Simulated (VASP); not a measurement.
# CO in VASP: a series of runs

CO is run at these levels: PBE+D3(BJ); tasks: single point.

Program: VASP 6.6.1. These are calculated values, not measurements. Logs are shortened: lines on timing, memory, paths and dates and some standing lists are left out, and cuts for length are marked.

### 1 The cell of the first run

The cell holds a disordered packing, 24 atoms: a = 9.672 Å, b = 9.672 Å, c = 9.672 Å, α = 90.00°, β = 90.00°, γ = 90.00°.

### 2 Single point, PBE+D3(BJ)

File INCAR:

```
  ALGO = Normal
  EDIFF = 1E-6
  ENCUT = 520
  GGA = PE
  GGA_COMPAT = F
  ISIF = 2
  ISMEAR = -1
  IVDW = 12
  LASPH = T
  LCHARG = F
  LREAL = F
  LWAVE = F
  NBANDS = 78
  NELM = 120
  PREC = Accurate
  SIGMA = 0.05
```

File KPOINTS:

```
k-points
0
Gamma
  1 1 1
```

File POSCAR:

```
CO
1.0
    9.6720280000      0.0000000000      0.0000000000
    0.0000000000      9.6720280000      0.0000000000
    0.0000000000      0.0000000000      9.6720280000
O C
12 12
Direct
    0.5749673181      0.8251113417      0.4362580423
    0.2355142065      0.8405269298      0.4408796170
    0.5723308493      0.6754943224      0.0646710287
    0.9579893689      0.1773051112      0.1548175832
    0.4167585123     -0.0463915117      0.1739966013
    0.3328567701      0.5397833836      0.7273552144
    0.0031017280      0.8410335454      0.8272101776
    0.8525926517      0.2812233381      0.3822672970
    0.4143701817      0.1220736747      0.5781104025
   -0.0438894511      0.3110206050      0.8566559154
   -0.0094085749      0.6737056592      0.1254338801
    0.3709873462      0.3427822996      0.0636371193
    0.6313670721      0.9125800711      0.4835387160
    0.1217428237      0.8742220349      0.4053131360
    0.6326284415      0.6068944383      0.1371894291
    0.9788536592      0.0921523387      0.0797971222
    0.3904041634     -0.0328576385      0.0564204322
    0.2510228465      0.5363404655      0.6340242191
    0.1148673267      0.8646893909      0.8093442244
    0.8693316438      0.1868997898      0.4479929132
    0.3123646871      0.1754440744      0.6045991596
   -0.0432691055      0.4006812222      0.9389034027
   -0.0241211047      0.7289267566      0.2273463228
    0.2884193470      0.4278833767      0.0307484635
```

Potentials or basis: VASP PAW PBE potentials, release 64 (O, C).

Command:

```
cat potpaw_PBE.64/O/POTCAR potpaw_PBE.64/C/POTCAR > POTCAR
mpirun -np 1 vasp_gam > vasp.out
```

OUTCAR:

```text
EDIFF = 1E-6
   ENCUT = 520
   GGA = PE
   ISIF = 2
   ISMEAR = -1
   IVDW = 12
   LASPH = T
   LREAL = F
   NELM = 120
   PREC = Accurate
 IVDW          = 12

 ion  position               nearest neighbor table
   1  0.575  0.825  0.436-  13 1.11
   2  0.236  0.841  0.441-  14 1.20
   3  0.572  0.675  0.065-  15 1.13
   4  0.958  0.177  0.155-  16 1.12
   5  0.417  0.954  0.174-  17 1.17
   6  0.333  0.540  0.727-  18 1.20
[... 16 lines left out ...]
  23  0.976  0.729  0.227-  11 1.13
  24  0.288  0.428  0.031-  12 1.19

  LATTYP: Found a simple cubic cell.
 ALAT       =     9.6720280000

  Lattice vectors:

 A1 = (   9.6720280000,   0.0000000000,   0.0000000000)
 A2 = (   0.0000000000,   9.6720280000,   0.0000000000)
 A3 = (   0.0000000000,   0.0000000000,   9.6720280000)

Analysis of symmetry for initial positions (statically):
=====================================================================
 Subroutine PRICEL returns:
 Original cell was already a primitive cell.

 Routine SETGRP: Setting up the symmetry group for a
 simple cubic supercell.

 Subroutine GETGRP returns: Found  1 space group operations
 (whereof  1 operations were pure point group operations)
 out of a pool of 48 trial point group operations.

The static configuration has the point symmetry C_1 .

Analysis of symmetry for dynamics (positions and initial velocities):
=====================================================================
 Subroutine PRICEL returns:
 Original cell was already a primitive cell.

 Routine SETGRP: Setting up the symmetry group for a
 simple cubic supercell.

 Subroutine GETGRP returns: Found  1 space group operations
 (whereof  1 operations were pure point group operations)
 out of a pool of 48 trial point group operations.

The dynamic configuration has the point symmetry C_1 .

 Subroutine INISYM returns: Found  1 space group operations
 (whereof  1 operations are pure point group operations),
 and found     1 'primitive' translations

----------------------------------------------------------------------------------------

                                     Primitive cell

  volume of cell :     904.8001

  direct lattice vectors                    reciprocal lattice vectors
     9.672028000  0.000000000  0.000000000     0.103390933  0.000000000  0.000000000
     0.000000000  9.672028000  0.000000000     0.000000000  0.103390933  0.000000000
     0.000000000  0.000000000  9.672028000     0.000000000  0.000000000  0.103390933

  length of vectors
     9.672028000  9.672028000  9.672028000     0.103390933  0.103390933  0.103390933

  position of ions in fractional coordinates (direct lattice)
     0.574967318  0.825111342  0.436258042
     0.235514206  0.840526930  0.440879617
     0.572330849  0.675494322  0.064671029
     0.957989369  0.177305111  0.154817583
     0.416758512  0.953608488  0.173996601
     0.332856770  0.539783384  0.727355214
[... 16 lines left out ...]
     0.975878895  0.728926757  0.227346323
     0.288419347  0.427883377  0.030748463

  ion indices of the primitive-cell ions
   primitive index   ion index
                 1           1
                 2           2
                 3           3
                 4           4
                 5           5
                 6           6
[... 16 lines left out ...]
                23          23
                24          24

----------------------------------------------------------------------------------------

 KPOINTS: k-points

Automatic generation of k-mesh.
 Grid dimensions read from file:
 generate k-points for:    1    1    1

 Generating k-lattice:

  Cartesian coordinates                     Fractional coordinates (reciprocal lattice)
     0.103390933  0.000000000  0.000000000     1.000000000  0.000000000  0.000000000
     0.000000000  0.103390933  0.000000000     0.000000000  1.000000000  0.000000000
     0.000000000  0.000000000  0.103390933     0.000000000  0.000000000  1.000000000

  Length of vectors
     0.103390933  0.103390933  0.103390933

  Shift w.r.t. Gamma in fractional coordinates (k-lattice)
     0.000000000  0.000000000  0.000000000

 Subroutine IBZKPT returns following result:
 ===========================================

 Found      1 irreducible k-points:

 Following reciprocal coordinates:
            Coordinates               Weight
  0.000000  0.000000  0.000000      1.000000
   k-points           NKPTS =      1   k-points in BZ     NKDIM =      1   number of bands    NBANDS=     78
   number of dos      NEDOS =    301   number of ions     NIONS =     24
   total plane-waves  NPLWV = 373248
   dimension x,y,z NGX =    72 NGY =   72 NGZ =   72
   dimension x,y,z NGXF=   144 NGYF=  144 NGZF=  144
   ions per type =              12  12
   NGX,Y,Z   is equivalent  to a cutoff of  12.38, 12.38, 12.38 a.u.
   NGXF,Y,Z  is equivalent  to a cutoff of  24.75, 24.75, 24.75 a.u.
 SYSTEM =  unknown system
   PREC   = accura    normal or accurate (medium, high low for compatibility)
   ISTART =      0    job   : 0-new  1-cont  2-samecut
   ICHARG =      2    charge: 1-file 2-atom 10-const
   ISPIN  =      1    spin polarized calculation?
   LNONCOLLINEAR =      F non collinear calculations
   LSORBIT =      F    spin-orbit coupling
   LASPH  =      T    aspherical Exc in radial PAW
   ENCUT  =  520.0 eV  38.22 Ry    6.18 a.u.  17.98 17.98 17.98*2*pi/ulx,y,z
   NELM   =    120;   NELMIN=  2; NELMDL= -5     # of ELM steps
   EDIFF  = 0.1E-05   stopping-criterion for ELM
   LREAL  =      F    real-space projection
   EDIFFG = 0.1E-04   stopping-criterion for IOM
   NSW    =      0    number of steps for IOM
   IBRION =     -1    ionic relax: 0-MD 1-quasi-New 2-CG
   NFREE  =      0    steps in history (QN), initial steepest desc. (CG)
   ISIF   =      2    stress and relaxation
   ISYM   =      2    0-nonsym 1-usesym 2-fastsym
   POTIM  = 0.5000    time-step for ionic-motion
   TEBEG  =    0.0;   TEEND  =   0.0 temperature during run
   PSTRESS=    0.0 pullay stress
   NELECT =     120.0000    total number of electrons
   NUPDOWN=      -1.0000    fix difference up-down
   EMIN   =  10.00;   EMAX   =-10.00  energy-range for DOS
   EFERMI =   0.00;   METHOD = LEGACY
   ISMEAR =    -1;   SIGMA  =   0.05  broadening in eV -4-tet -1-fermi 0-gaus
   EFERMI_NEDOS =   21; number of points for ismear=-14 and -15
   IALGO  =     38    algorithm
   IMIX   =      4    mixing-type and parameters
     AMIX     =   0.40;   BMIX     =  1.00
     AMIX_MAG =   1.60;   BMIX_MAG =  1.00
  volume/ion in A,a.u.               =      37.70       254.41
  Fermi-wavevector in a.u.,A,eV,Ry     =   0.834868  1.577671  9.483318  0.697004
  Thomas-Fermi vector in A             =   1.948331
   LORBIT       =      0    0 simple, 1 ext, 2 COOP (PROOUT), +10 PAW based schemes
   GGA     = PE    functional components
   LHFCALC =     F    Hartree Fock is set to
   AEXX    =    0.0000 exact exchange contribution
   IVDW    =    12    specifies the selected vdW correction
   LEPSILON=     F    determine dielectric tensor
   LRPA    =     F    only Hartree local field effects (RPA)
 non-spin polarized calculation
  energy-cutoff  :      520.00
  volume of cell :      904.80
 maximum number of plane-waves:     12152
 NGX is ok and might be reduce to    70

 number of electron     119.9999993 magnetization

 Free energy of the ion-electron system (eV)
  ---------------------------------------------------
  ext. energy  EPLUGINS =         0.00000000
  ---------------------------------------------------
  free energy    TOTEN  =      -176.44491869 eV

  energy without entropy =     -176.44491869  energy(sigma->0) =     -176.44491869

 E-fermi :  -4.8048     XC(G=0):  -4.6960

 val. band max:       -6.0229823245   @ k =   0.0000   0.0000   0.0000
 cond. band min:      -0.8752173868   @ k =   0.0000   0.0000   0.0000
 fundamental gap:      5.1477649377
 Fermi energy:        -4.8047786870

 k-point     1 :       0.0000    0.0000    0.0000
  band No.  band energies     occupation
      1     -27.7504      2.00000
      2     -27.5010      2.00000
      3     -27.4593      2.00000
      4     -27.3769      2.00000
      5     -27.3202      2.00000
      6     -27.1924      2.00000
[... 64 lines left out ...]
     71      -0.1171      0.00000
     72      -0.0366      0.00000
 [bands above 72 left out]

------------------------ aborting loop because EDIFF is reached ----------------------------------------

 Edisp (eV)   -0.82865

 E8    (eV) :    -0.2107

  FORCE on cell =-STRESS in cart. coord.  units (eV):
  Direction    XX          YY          ZZ          XY          YZ          ZX
  --------------------------------------------------------------------------------------
  -------------------------------------------------------------------------------------
  Total      -5.08532     3.53721    -2.89556     5.11967     2.53304    -5.53359
  in kB      -9.00485     6.26352    -5.12731     9.06567     4.48540    -9.79861
  external pressure =       -2.62 kB  Pullay stress =        0.00 kB

 VOLUME and BASIS-vectors are now :
 -----------------------------------------------------------------------------
  energy-cutoff  :      520.00
  volume of cell :      904.80
      direct lattice vectors                 reciprocal lattice vectors
     9.672028000  0.000000000  0.000000000     0.103390933  0.000000000  0.000000000
     0.000000000  9.672028000  0.000000000     0.000000000  0.103390933  0.000000000
     0.000000000  0.000000000  9.672028000     0.000000000  0.000000000  0.103390933

 POSITION                                       TOTAL-FORCE (eV/Angst)
 -----------------------------------------------------------------------------------
      5.56110      7.98050      4.21950        -2.419936     -3.804018     -2.040751
      2.27790      8.12960      4.26420        -4.469519      1.144680     -1.435944
      5.53560      6.53340      0.62550        -0.952457      1.076566     -1.162577
      9.26570      1.71490      1.49740        -0.464504      2.335329      1.939585
      4.03090      9.22333      1.68290        -0.664345      0.353770     -2.897133
      3.21940      5.22080      7.03500        -3.494433     -0.144546     -4.027413
[... 16 lines left out ...]
      9.43873      7.05020      2.19890        -0.571706      0.364774      1.133314
      2.78960      4.13850      0.29740         2.997797     -3.094845      1.232785
 -----------------------------------------------------------------------------------
    total drift:                               -0.003298     -0.000045      0.004123

  FREE ENERGIE OF THE ION-ELECTRON SYSTEM (eV)
  ---------------------------------------------------
  free  energy   TOTEN  =      -177.2735729952 eV

  energy  without entropy=     -177.2735729951  energy(sigma->0) =     -177.27357300
```

Run time: 97 s. Hardware: 1 thread of Intel Xeon 8481C, shared host; peak memory 0.68 GiB.

What came out:

- Free energy: -177.2736 eV
- Pressure: -0.3 GPa
- Largest force: 5.334 eV/Å
- Dispersion energy per atom: -0.035 eV

Forces in eV/Å, atoms in the order of the input:
```
O   -2.420 -3.804 -2.041
O   -4.470  1.145 -1.436
O   -0.952  1.077 -1.163
O   -0.465  2.335  1.940
O   -0.664  0.354 -2.897
O   -3.494 -0.145 -4.027
O   -2.945 -0.645  0.455
O   -0.491  2.038 -1.091
O   -0.016  0.020  0.007
O    0.028  2.516  2.148
O    0.335 -0.644 -1.403
O   -2.997  3.077 -1.199
C    2.475  3.726  2.023
C    4.704 -0.803  1.734
C    0.968 -1.101  1.166
C    0.647 -2.647 -2.082
C    0.642 -0.292  2.879
C    3.497  0.162  3.999
C    2.935  0.624 -0.504
C    0.379 -1.903  1.469
C   -0.048  0.015  0.027
C   -0.072 -2.374 -2.370
C   -0.572  0.365  1.133
C    2.998 -3.095  1.233
```

Stress tensor (GPa, compression positive):
```
-0.90  0.91 -0.98
 0.91  0.63  0.45
-0.98  0.45 -0.51
```

Caveat: the k points lie up to 0.65 Å⁻¹ apart.

### 3 Single point, PBE+D3(BJ)

File INCAR:

```
ALGO = Normal
EDIFF = 1E-6
ENCUT = 520
GGA = PE
GGA_COMPAT = F
ISIF = 2
ISMEAR = -1
IVDW = 12
LASPH = T
LCHARG = F
LREAL = F
LWAVE = F
NBANDS = 78
NELM = 120
PREC = Accurate
SIGMA = 0.05
```

KPOINTS is that of step 2.

File POSCAR:

```
CO
1.0
    9.6720280000      0.0000000000      0.0000000000
    0.0000000000      9.6720280000      0.0000000000
    0.0000000000      0.0000000000      9.6720280000
O C
12 12
Direct
    0.6108956674      0.8372597763      0.5896074743
    0.1683824737      0.8371770636      0.3979723797
    0.6982196495      0.6424402411      0.0367141203
    0.9506899691      0.1300140984      0.1501029567
    0.4319673185     -0.0562860240      0.1591600024
    0.3214424110      0.5530484403      0.6819148993
    0.0382546453      0.8667261923      0.8091684598
    0.7815630807      0.2779561846      0.4897421720
    0.3363824009      0.1957086973      0.5487680557
   -0.0682380159      0.3764670656      0.8224335165
    0.0632959293      0.7056844749      0.1589738988
    0.4112787928      0.3732205903      0.0580953653
    0.5771695450      0.9168914730      0.5163756763
    0.1367965436      0.9316246810      0.3258468648
    0.6295163744      0.7193320780      0.1026361793
    0.9986840402      0.0851217552      0.0432794446
    0.3404456645      0.0014474731      0.1033599158
    0.2111656418      0.5751637609      0.7256802813
    0.0779671027      0.7799398430      0.8741600004
    0.8913435734      0.2555100130      0.5167995792
    0.2498752071      0.1589738988      0.4839419406
   -0.0498137516      0.4289379642      0.9222574624
   -0.0194995300      0.6796713161      0.2291866814
    0.2941368656      0.3577429677      0.0214329404
```

Potentials or basis: VASP PAW PBE potentials, release 64 (O, C).

Command:

```
cat potpaw_PBE.64/O/POTCAR potpaw_PBE.64/C/POTCAR > POTCAR
mpirun -np 1 vasp_gam > vasp.out
```

Run time: 2 min. Hardware: 1 thread of Intel Xeon 8481C, shared host; peak memory 0.72 GiB.

Results (log left out):

| Property | Result |
| --- | --- |
| Free energy | -176.5760 eV |
| Pressure | 0.5 GPa |
| Largest force | 9.136 eV/Å |
| Dispersion energy per atom | -0.036 eV |

Forces on the atoms (eV/Å):
```
O    1.902 -4.481  4.117
O   -0.957  3.398 -2.244
O   -2.245  2.497  2.083
O    2.309 -2.170 -5.330
O   -2.680  1.777 -1.556
O   -2.164  0.503  0.936
O   -1.208  2.499 -2.044
O   -3.403  0.688 -0.837
O    3.835  1.660  2.925
O   -0.828 -2.289 -4.348
O    6.631  1.870 -5.663
O   -4.735 -0.612 -1.469
C   -1.910  4.477 -4.127
C    1.152 -3.268  2.667
C    2.331 -2.641 -2.132
C   -2.410  2.327  5.349
C    2.637 -1.624  1.524
C    2.285 -0.707 -1.150
C    1.145 -2.316  1.905
C    3.402 -0.702  0.801
C   -3.756 -1.518 -2.837
C    0.798  2.314  4.391
C   -6.866 -2.297  5.572
C    4.737  0.616  1.467
```

Stress tensor (GPa, compression positive):
```
 0.14  0.90  0.50
 0.90  0.41 -0.58
 0.50 -0.58  0.91
```

Levels at points of the mesh, in eV from the Fermi level:
| k point | band 58 | band 59 | band 60 | band 61 | band 62 | band 63 |
| --- | --- | --- | --- | --- | --- | --- |
| (0.00, 0.00, 0.00) | -1.70 | -1.46 | -1.29 | 3.85 | 4.00 | 4.17 |

Caveat: the k points lie up to 0.65 Å⁻¹ apart.
